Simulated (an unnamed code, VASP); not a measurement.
**ZnS: VASP beside the unnamed code**

POSCAR

```
ZnS
1.0
    0.0000000000      2.7217879845      2.7217879845
    2.7217879845      0.0000000000      2.7217879845
    2.7217879845      2.7217879845      0.0000000000
Zn S
1 1
Direct
    0.0000000000      0.0000000000      0.0000000000
    0.7500000000      0.7500000000      0.7500000000
```

INCAR.step1

```
SYSTEM = ZnS
PREC = Accurate ; ENCUT = 520
EDIFF = 1E-5 ; ISMEAR = 0
SIGMA = 0.01 ; LREAL = .False.
LASPH = .True. ; NELM = 100
ALGO = Normal ; ISIF = 2
LWAVE = .True. ; LCHARG = .False.
GGA = PE ; NBANDS = 16
```

INCAR.step2

```
SYSTEM = ZnS
PREC = Accurate ; ENCUT = 520
EDIFF = 1E-6 ; ISMEAR = 0
SIGMA = 0.01 ; LREAL = .False.
LASPH = .True. ; NELM = 100
ALGO = Normal ; ISIF = 2
LWAVE = .False. ; LCHARG = .False.
GGA = PE ; LHFCALC = .True.
HFSCREEN = 0.2079 ; PRECFOCK = Normal
ISTART = 1 ; NBANDS = 16
```

KPOINTS

```
regular mesh
0
Gamma
  6 6 6
  0 0 0
```

Input for the unnamed code:

```yaml
crystal:
  lattice:
    - [0.0, 2.7217879845, 2.7217879845]
    - [2.7217879845, 0.0, 2.7217879845]
    - [2.7217879845, 2.7217879845, 0.0]
  atoms:
    - { symbol: Zn, position: [0.0, 0.0, 0.0] }
    - { symbol: S, position: [0.75, 0.75, 0.75] }
basis:
  ecutwfc: 420
kpoints:
  mp_grid: { grid: [6, 6, 6] }
  band_path:
    path:
      - [0.0, 0.0, 0.0]
      - [-0.5, -0.5, 0.0]
      - [-0.375, -0.375, 0.25]
      - [-0.375, 0.0, 0.375]
      - [0.0, 0.0, 0.5]
      - [-0.5, -0.25, 0.25]
    npoints: 1
hamiltonian:
  xc: hse06
  pseudopotentials: { kind: paw }
scf:
  occupations: { method: fixed }
  n_extra_bands: 4
output:
  forces: true
  stress: true
  eigenvalues: true
  write_density: true
  write_potential: true
  elf: true
  volumetric_format: npy
```

Alike in both runs: task single point; functional HSE06; k mesh 6 × 6 × 6; no spin polarisation.

|  | VASP | unnamed code |
| --- | --- | --- |
| version | VASP 6.6.1 | unnamed code |
| potentials or method | VASP PAW PBE potentials, release 64 (Zn, S) | scalar-relativistic, plane waves, PAW |
| plane-wave cutoff (eV) | 520 | 420 |
| occupations | gaussian, width 0.01 eV | fixed |
| valence electrons in the cell | 18 | 18 |

|  | VASP | unnamed code | unnamed code less VASP |
| --- | --- | --- | --- |
| gap on the k mesh at the Fermi level (eV) | 3.22 | 3.23 | +0.012 |
| least direct gap on the mesh (eV) | 3.22 | 3.23 | +0.012 |
| pressure (GPa) | -0.8 | -0.7 | +0.02 |

The unnamed code's warnings: stress exchange threshold loose, stress scf threshold loose.

Cost of the runs:

|  | VASP | unnamed code |
| --- | --- | --- |
| wall time | not given | 17 s |
| run on | 1 core | 4 threads |
| processor | Intel Xeon Platinum 8259CL (Skylake/Cascade Lake) | Intel Xeon 6975P-C (Granite Rapids) |
| launch command | `mpirun -np 1 vasp_std > vasp.out` | `dft run input.yaml --threads 4 --pin off --max-ram 6144MiB --backend cpu --events-out ev --progress --plain --runs-dir out` |

Each time is that of a single run on a shared host, so it is rough. A time includes anything else that the run computed. The unnamed code was a development build.
